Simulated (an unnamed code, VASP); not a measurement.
**One calculation of Y, two programs**

Contents of INCAR:

```
SYSTEM = Y
PREC     = Accurate       ! precision mode
ENCUT    = 520            ! plane-wave cutoff, eV
EDIFF    = 1E-7           ! SCF threshold, eV
ISMEAR   = -1             ! smearing method
SIGMA    = 0.08           ! smearing width, eV
LREAL    = .FALSE.        ! projectors in reciprocal space
LASPH    = .TRUE.         ! aspherical terms in the spheres
NELM     = 80             ! most SCF steps
ALGO     = Normal         ! electronic algorithm
ISIF     = 2              ! what is computed and relaxed
LWAVE    = .FALSE.        ! write WAVECAR
LCHARG   = .TRUE.         ! write CHGCAR
GGA      = PE             ! functional
LELF     = .TRUE.         ! ELF
LVHAR    = .TRUE.       
NBANDS   = 30             ! bands
```

File KPOINTS:

```
regular mesh
0
G
  10 10 3
  0 0 0
```

The input POSCAR:

```
Y
1.0
    3.0403597941      0.0000000000      0.0000000000
   -1.5201798970      2.6330288184      0.0000000000
    0.0000000000      0.0000000000      9.7574885999
Y
4
Direct
    0.0000000000      0.0000000000      0.0000000000
    0.0000000000      0.0000000000      0.5000000000
    0.3333333333      0.6666666667      0.2500000000
    0.6666666667      0.3333333333      0.7500000000
```

Input for the unnamed code:

```yaml
crystal:
  lattice:
    - [3.0403597941, 0.0, 0.0]
    - [-1.520179897, 2.6330288184, 0.0]
    - [0.0, 0.0, 9.7574885999]
  atoms:
    - { symbol: "Y", position: [0.0, 0.0, 0.0] }
    - { symbol: "Y", position: [0.0, 0.0, 0.5] }
    - { symbol: "Y", position: [0.3333333333, 0.6666666667, 0.25] }
    - { symbol: "Y", position: [0.6666666667, 0.3333333333, 0.75] }
kpoints:
  mp_grid: { grid: [10, 10, 3] }
scf:
  occupations: { method: fermi_dirac, width: 0.08 }
hamiltonian:
  xc: pbe
  pseudopotentials: { kind: all_electron, lapw: { basis_error: 0.001 } }
output:
  forces: true
  stress: true
  eigenvalues: true
  populations: true
```

Change from the starting cell: volume scaled by 0.6, LAPW.

Alike in both runs: task single point; functional PBE; k mesh 10 × 10 × 3; occupations fermi-dirac, width 0.08 eV; no spin polarisation.

|  | VASP | unnamed code |
| --- | --- | --- |
| version | VASP 6.6.1 | unnamed code |
| potentials or method | VASP PAW PBE potentials, release 64 (Y_sv), cutoff 520 eV | all-electron LAPW, scalar-relativistic |

VASP gave:

```
pressure (GPa)                                                : 43.3
traceless stress, the component that is largest in VASP (GPa) : -0.17
```

Q: Which values does the unnamed code return?

A: Pressure (GPa): 43.7; traceless stress, the component that is largest in VASP (GPa): -0.24.

Both programs put the cell under a high pressure, so it lies far from rest at this level. The unnamed code ran all-electron here, and VASP with PAW potentials.

How long it took:

|  | unnamed code | VASP |
| --- | --- | --- |
| wall time | 24 s | not given |
| run on | 1 thread | 1 core |
| processor | Arm Neoverse V2 | AMD EPYC 9755 |
| launch command | `dft run input.yaml --threads 1 --pin off --max-ram 3072MiB --backend cpu --events-out ev --progress --plain --runs-dir out` | `mpirun -np 1 vasp_std > vasp.out` |

Each run was timed once on a host shared with other jobs, which can slow it. A time includes anything else that the run computed. The unnamed code was a development build.
